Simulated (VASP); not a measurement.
Sc3As, 4 atoms in the cell. It takes space group Im-3m (No. 229, cubic). Conventional cell: a = 5.734 Å, b = 5.734 Å, c = 5.734 Å, α = 90.00°, β = 90.00°, γ = 90.00°. Sc (site symmetry 4/mmm) has 4 Sc at 2.87 Å and 2 As at 2.87 Å within 3.8 Å. Within 3.8 Å of As (site symmetry m-3m) lie 6 Sc at 2.87 Å. The cell was generated, and may not be a known phase.

```yaml
Program: VASP 6.6.1
Task: single point
Functional: PBE
Potentials_or_basis: VASP PAW PBE potentials, release 64 (Sc_sv, As)
Cutoff: 520 eV
k_mesh: 4 × 4 × 4
Occupations: gaussian, width 0.1 eV
Spin: no spin polarisation
Dipole_correction: no
Further_INCAR_settings: ALGO = Fast; EDIFF = 1e-07; NBANDS = 27
```

Potentials or basis: VASP PAW PBE potentials, release 64 (Sc_sv, As).

Launch:

```console
$ cat potpaw_PBE.64/Sc_sv/POTCAR potpaw_PBE.64/As/POTCAR > POTCAR
$ mpirun -np 1 vasp_std > vasp.out
```

Hardware: 1 thread of Intel(R) Xeon(R) Platinum 8488C (Sapphire Rapids), on a shared host.

**Question.** Estimate the wall time of this run.

**Answer.** Run time: 30 s on 1 thread of Intel(R) Xeon(R) Platinum 8488C (Sapphire Rapids), on a shared host, peak memory 0.23 GiB. Counts: scf iterations 20, k points 8.
